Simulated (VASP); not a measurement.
# SiO2 (Fm-3m) in VASP: notebook

The runs below take SiO2 through single point, with PBE, r2SCAN.

Everything below comes from runs of VASP 6.6.1. Logs are shortened: lines on timing, memory, paths and dates and some standing lists are left out, and cuts for length are marked.

## 1. The cell of the first run

The structure is cubic, space group Fm-3m (No. 225). Conventional cell: a = 4.699 Å, b = 4.699 Å, c = 4.699 Å, α = 90.00°, β = 90.00°, γ = 90.00°. Si (site symmetry m-3m) has 8 O at 2.03 Å within 2.7 Å. O (site symmetry -43m) has 4 Si at 2.03 Å and 6 O at 2.35 Å within 2.7 Å.

## 2. Single point, PBE (strain +3.8%)

INCAR reads:

```
PREC = Accurate
ENCUT = 520
EDIFF = 1E-7
ISMEAR = -1
SIGMA = 0.02
LREAL = False
LASPH = True
NELM = 100
ALGO = Normal
ISIF = 2
LWAVE = False
LCHARG = True
GGA = PE
LELF = True
LVHAR = True
NBANDS = 15
```

KPOINTS reads:

```
Automatic mesh
0
Gamma
  10 10 10
```

POSCAR reads:

```
SiO2
1.0
    0.0000000000      2.3493018701      2.3493018701
    2.3493018701      0.0000000000      2.3493018701
    2.3493018701      2.3493018701      0.0000000000
Si O
1 2
Direct
    0.0000000000      0.0000000000      0.0000000000
    0.2500000000      0.2500000000      0.2500000000
    0.7500000000      0.7500000000      0.7500000000
```

Potentials or basis: VASP PAW PBE potentials, release 64 (Si, O).

Run with:

```bash
$ cat potpaw_PBE.64/Si/POTCAR potpaw_PBE.64/O/POTCAR > POTCAR
$ mpirun -np 1 vasp_std > vasp.out
```

OUTCAR:

```text
PREC = Accurate
   ENCUT = 520
   EDIFF = 1E-7
   ISMEAR = -1
   LREAL = False
   LASPH = True
   NELM = 100
   ISIF = 2
   GGA = PE

 ion  position               nearest neighbor table
   1  0.000  0.000  0.000-   2 2.03   3 2.03   3 2.03   3 2.03   3 2.03   2 2.03   2 2.03   2 2.03

   2  0.250  0.250  0.250-   1 2.03   1 2.03   1 2.03   1 2.03
   3  0.750  0.750  0.750-   1 2.03   1 2.03   1 2.03   1 2.03

  LATTYP: Found a face centered cubic cell.
 ALAT       =     4.6986037402

  Lattice vectors:

 A1 = (   0.0000000000,   2.3493018701,   2.3493018701)
 A2 = (   2.3493018701,   0.0000000000,   2.3493018701)
 A3 = (   2.3493018701,   2.3493018701,   0.0000000000)

Analysis of symmetry for initial positions (statically):
=====================================================================
 Subroutine PRICEL returns:
 Original cell was already a primitive cell.

 Routine SETGRP: Setting up the symmetry group for a
 face centered cubic supercell.

 Subroutine GETGRP returns: Found 48 space group operations
 (whereof 48 operations were pure point group operations)
 out of a pool of 48 trial point group operations.

The static configuration has the point symmetry O_h .

Analysis of symmetry for dynamics (positions and initial velocities):
=====================================================================
 Subroutine PRICEL returns:
 Original cell was already a primitive cell.

 Routine SETGRP: Setting up the symmetry group for a
 face centered cubic supercell.

 Subroutine GETGRP returns: Found 48 space group operations
 (whereof 48 operations were pure point group operations)
 out of a pool of 48 trial point group operations.

The dynamic configuration has the point symmetry O_h .

 Subroutine INISYM returns: Found 48 space group operations
 (whereof 48 operations are pure point group operations),
 and found     1 'primitive' translations

----------------------------------------------------------------------------------------

                                     Primitive cell

  volume of cell :      25.9326

  direct lattice vectors                    reciprocal lattice vectors
     0.000000000  2.349301870  2.349301870    -0.212829184  0.212829184  0.212829184
     2.349301870  0.000000000  2.349301870     0.212829184 -0.212829184  0.212829184
     2.349301870  2.349301870  0.000000000     0.212829184  0.212829184 -0.212829184

  length of vectors
     3.322414567  3.322414567  3.322414567     0.368630960  0.368630960  0.368630960

  position of ions in fractional coordinates (direct lattice)
     0.000000000  0.000000000  0.000000000
     0.250000000  0.250000000  0.250000000
     0.750000000  0.750000000  0.750000000
[... 93 lines left out ...]
   ISMEAR =    -1;   SIGMA  =   0.02  broadening in eV -4-tet -1-fermi 0-gaus
   EFERMI_NEDOS =   21; number of points for ismear=-14 and -15
   IALGO  =     38    algorithm
   IMIX   =      4    mixing-type and parameters
     AMIX     =   0.40;   BMIX     =  1.00
     AMIX_MAG =   1.60;   BMIX_MAG =  1.00
  volume/ion in A,a.u.               =       8.64        58.33
  Fermi-wavevector in a.u.,A,eV,Ry     =   1.393689  2.633691 26.427551  1.942370
  Thomas-Fermi vector in A             =   2.517311
   LORBIT       =      0    0 simple, 1 ext, 2 COOP (PROOUT), +10 PAW based schemes
   GGA     = PE    functional components
   LHFCALC =     F    Hartree Fock is set to
   AEXX    =    0.0000 exact exchange contribution
   IVDW    =     0    specifies the selected vdW correction
   LEPSILON=     F    determine dielectric tensor
   LRPA    =     F    only Hartree local field effects (RPA)
 non-spin polarized calculation
  energy-cutoff  :      520.00
  volume of cell :       25.93
 maximum number of plane-waves:       725
 NGX is ok and might be reduce to    28

 number of electron      15.9999999 magnetization

 Free energy of the ion-electron system (eV)
  ---------------------------------------------------
  ext. energy  EPLUGINS =         0.00000000
  ---------------------------------------------------
  free energy    TOTEN  =       -19.82802038 eV

  energy without entropy =      -19.82802038  energy(sigma->0) =      -19.82802038

 E-fermi :   8.3307     XC(G=0): -11.8591

 val. band max:        7.9626447080   @ k =   0.5000   0.5000   0.0000
 cond. band min:       8.7611063643   @ k =   0.0000   0.0000   0.0000
 fundamental gap:      0.7984616563
 Fermi energy:         8.3307448508

 k-point     1 :       0.0000    0.0000    0.0000
  band No.  band energies     occupation
      1     -13.7012      2.00000
      2      -7.9940      2.00000
      3       2.9121      2.00000
      4       2.9121      2.00000
      5       2.9121      2.00000
      6       5.9397      2.00000
      7       5.9397      2.00000
      8       5.9397      2.00000
      9       8.7611      0.00000
     10      13.6515      0.00000
     11      13.6515      0.00000
     12      13.6515      0.00000
     13      20.3093      0.00000
     14      20.3093      0.00000
[... 401 lines left out ...]
      2      -9.3754      2.00000
      3      -0.9812      2.00000
      4       1.1132      2.00000
      5       1.1609      2.00000
      6       6.5413      2.00000
      7       6.7421      2.00000
      8       6.7776      2.00000
      9      10.5260      0.00000
     10      14.2855      0.00000
     11      18.0537      0.00000
     12      18.1185      0.00000
     13      19.5667      0.00000
     14      23.1673      0.00000
     15      26.2314      0.00000

 [... further k-points ...]

------------------------ aborting loop because EDIFF is reached ----------------------------------------

  FORCE on cell =-STRESS in cart. coord.  units (eV):
  Direction    XX          YY          ZZ          XY          YZ          ZX
  --------------------------------------------------------------------------------------
  -------------------------------------------------------------------------------------
  Total       -2.7274487     -2.7274487     -2.7274487      0.0000000      0.0000000      0.0000000
  in kB     -168.5080707   -168.5080707   -168.5080707      0.0000000      0.0000000      0.0000000
  external PRESSURE =    -168.5080707 kB  Pullay stress =       0.0000000 kB

 VOLUME and BASIS-vectors are now :
 -----------------------------------------------------------------------------
  energy-cutoff  :      520.00
  volume of cell :       25.93
      direct lattice vectors                 reciprocal lattice vectors
     0.000000000  2.349301870  2.349301870    -0.212829184  0.212829184  0.212829184
     2.349301870  0.000000000  2.349301870     0.212829184 -0.212829184  0.212829184
     2.349301870  2.349301870  0.000000000     0.212829184  0.212829184 -0.212829184

 POSITION                                       TOTAL-FORCE (eV/Angst)
 -----------------------------------------------------------------------------------
      0.00000      0.00000      0.00000        -0.000000     -0.000000      0.000000
      1.17465      1.17465      1.17465        -0.000000      0.000000     -0.000000
      3.52395      3.52395      3.52395         0.000000      0.000000      0.000000
 -----------------------------------------------------------------------------------
    total drift:                                0.000000      0.000000      0.000000

  FREE ENERGIE OF THE ION-ELECTRON SYSTEM (eV)
  ---------------------------------------------------
  free  energy   TOTEN  =       -19.8280203806 eV

  energy  without entropy=      -19.8280203805  energy(sigma->0) =      -19.82802038
```

Wall time 21 s (1 thread of Intel Xeon Platinum 8488C (Sapphire Rapids), shared host); peak memory 0.15 GiB.

Results:

```
Free energy            : -19.8280 eV
Pressure               : -16.9 GPa
Band gap on the k mesh : 0.80 eV (least direct gap 1.89 eV)
```

Levels at points of the mesh, in eV from the valence-band top:
```csv
k point,band 5,band 6,band 7,band 8,band 9,band 10,band 11,band 12
"(0.00, 0.00, 0.00)",-5.05,-2.02,-2.02,-2.02,0.80,5.69,5.69,5.69
"(0.50, 0.00, 0.00)",-4.65,-4.65,-3.86,-3.86,4.95,9.05,9.17,9.17
"(0.50, 0.50, 0.00)",-7.24,-0.84,-0.84,0.00,1.89,7.07,10.51,11.43
```

Caveat: the cell differs from its parent crystal (strain +3.8%); the cell stands under tension; the structure was generated, so it needn't be the stable form of SiO2; semilocal functionals underestimate gaps, and a narrow one can read as zero.

## 3. Single point, r2SCAN (strain +3.8%)

POSCAR is that of step 2.

INCAR.step1 reads:

```
PREC     = Accurate       # precision mode
ENCUT    = 520            # plane-wave cutoff, eV
ISMEAR   = 0              # smearing method
SIGMA    = 0.01           # smearing width, eV
LREAL    = False          # projectors in reciprocal space
LASPH    = True           # aspherical terms in the spheres
NELM     = 80             # most SCF steps
NBANDS   = 15             # bands
GGA      = PE             # functional
ALGO     = Normal         # electronic algorithm
EDIFF    = 1E-4           # SCF threshold, eV
LWAVE    = True           # write WAVECAR
LCHARG   = False          # write CHGCAR
```

INCAR.step2 reads:

```
PREC     = Accurate       # precision mode
ENCUT    = 520            # plane-wave cutoff, eV
EDIFF    = 1E-6           # SCF threshold, eV
ISMEAR   = 0              # smearing method
SIGMA    = 0.01           # smearing width, eV
LREAL    = False          # projectors in reciprocal space
LASPH    = True           # aspherical terms in the spheres
NELM     = 80             # most SCF steps
ALGO     = Normal         # electronic algorithm
ISIF     = 2              # what is computed and relaxed
LWAVE    = False          # write WAVECAR
LCHARG   = False          # write CHGCAR
METAGGA  = R2SCAN         # meta-GGA
LMIXTAU  = True         
NBANDS   = 15             # bands
ISTART   = 1
```

KPOINTS reads:

```
regular mesh
0
Gamma
  10 10 10
```

Potentials or basis: VASP PAW PBE potentials, release 64 (Si, O).

Run with:

```bash
$ cat potpaw_PBE.64/Si/POTCAR potpaw_PBE.64/O/POTCAR > POTCAR
$ cp INCAR.step1 INCAR
$ mpirun -np 1 vasp_std > vasp.out
$ cp INCAR.step2 INCAR
$ mpirun -np 1 vasp_std > vasp.out
```

It took 61 s on 1 thread of Intel Xeon Platinum 8488C (Sapphire Rapids), shared host; peak memory 0.16 GiB.

Results (log left out):

| Item | Value |
| --- | --- |
| Free energy | -25.5443 eV |
| Pressure | -26.2 GPa |
| Band gap on the k mesh | 1.40 eV (least direct gap 2.46 eV) |

Levels at points of the mesh, in eV from the valence-band top:
```tsv
k point	band 4	band 5	band 6	band 7	band 8	band 9	band 10	band 11	band 12	band 13
(0.00, 0.00, 0.00)	-5.24	-5.24	-2.11	-2.11	-2.11	1.40	6.38	6.38	6.38	13.36
(0.50, 0.00, 0.00)	-4.79	-4.79	-4.79	-3.99	-3.99	5.65	9.77	10.06	10.06	14.47
(0.50, 0.50, 0.00)	-7.45	-7.45	-0.90	-0.90	0.00	2.46	7.88	11.25	12.47	12.47
```

Caveat: the cell differs from its parent crystal (strain +3.8%); the cell stands under tension; the structure was generated, so it needn't be the stable form of SiO2; the PAW data sets were made with another functional, which shifts forces and pressure a little. A k mesh can miss the band edges.
